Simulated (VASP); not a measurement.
Runs of VASP 6.6.1 on BaTe. The structure is that of space group Fm-3m (No. 225), or close to it. The cells are those of the table. 

```tsv
task	level	potentials or basis	spin	cell	k mesh	cutoff (eV)	smearing	grid for exact exchange (PRECFOCK)	share of exact exchange	screening parameter	gap on the mesh (eV)	pressure (GPa)	relaxed volume (Å³/atom)
single point	HSE06	VASP PAW PBE potentials, release 64 (Ba_sv, Te)	off	a = 4.983 Å, angles 60.0°, 2 atoms	4 × 4 × 4	520	fermi-dirac 0.02 eV	Normal	0.25	0.2079 1/Å	2.28	0.2	-
single point	r2SCAN	VASP PAW PBE potentials, release 64 (Ba_sv, Te)	off	a = 4.996 Å, angles 60.0°, 2 atoms	6 × 6 × 6	520	gaussian 0.01 eV	-	-	-	1.93	0.3	-
single point	PBE	VASP PAW PBE potentials, release 64 (Ba_sv, Te)	off	a = 4.996 Å, angles 60.0°, 2 atoms	4 × 4 × 4	520	gaussian 0.01 eV	-	-	-	1.57	0.4	-
single point	PBE	VASP PAW PBE potentials, release 64 (Ba_sv, Te)	non-collinear, zero start, SOC	a = 4.996 Å, angles 60.0°, 2 atoms	6 × 6 × 6	520	gaussian 0.01 eV	-	-	-	-	0.3	-
relaxation of cell and atoms	r2SCAN	VASP PAW PBE potentials, release 64 (Ba_sv, Te)	off	relaxed from a = 4.996 Å, angles 60.0°, 2 atoms	6 × 6 × 6	600	fermi-dirac 0.02 eV	-	-	-	1.95	0.0	44.49
relaxation of cell and atoms	PBEsol	VASP PAW PBE potentials, release 64 (Ba_sv, Te)	off	relaxed from a = 4.996 Å, angles 60.0°, 2 atoms	6 × 6 × 6	600	fermi-dirac 0.02 eV	-	-	-	1.40	0.0	(a)
single point	LDA	VASP PAW LDA potentials, release 64 (Ba_sv, Te)	off	a = 4.996 Å, angles 60.0°, 2 atoms	6 × 6 × 6	520	gaussian 0.01 eV	-	-	-	1.45	(b)	-
```

Q: Fill in the values left out.

A: (a) 42.31; (b) -2.2.

Caveats: spin-orbit coupling is left out, which moves the levels of the heavy elements (at least some runs); the PAW data sets were made with another functional, which shifts forces and pressure a little (at least some runs).

A k mesh can miss the band edges, and rows without SOC leave out spin-orbit coupling on Ba, Te.

Wall times with 2 atoms in the input: PBE single point, 18 s; LDA single point, 21 s; PBEsol cell relaxation, 54 s; r2SCAN single point, 90 s; PBE single point with spin-orbit coupling, 2.2 min; r2SCAN cell relaxation, 2.9 min; HSE06 single point, 10 min. They ran on one MPI rank of Intel Xeon Platinum 8275CL (Skylake/Cascade Lake). Launch command of the longest: `mpirun -np 1 vasp_std > vasp.out`. The times give a sense of scale, and aren't a controlled comparison. The hosts were shared, so the times are rough.
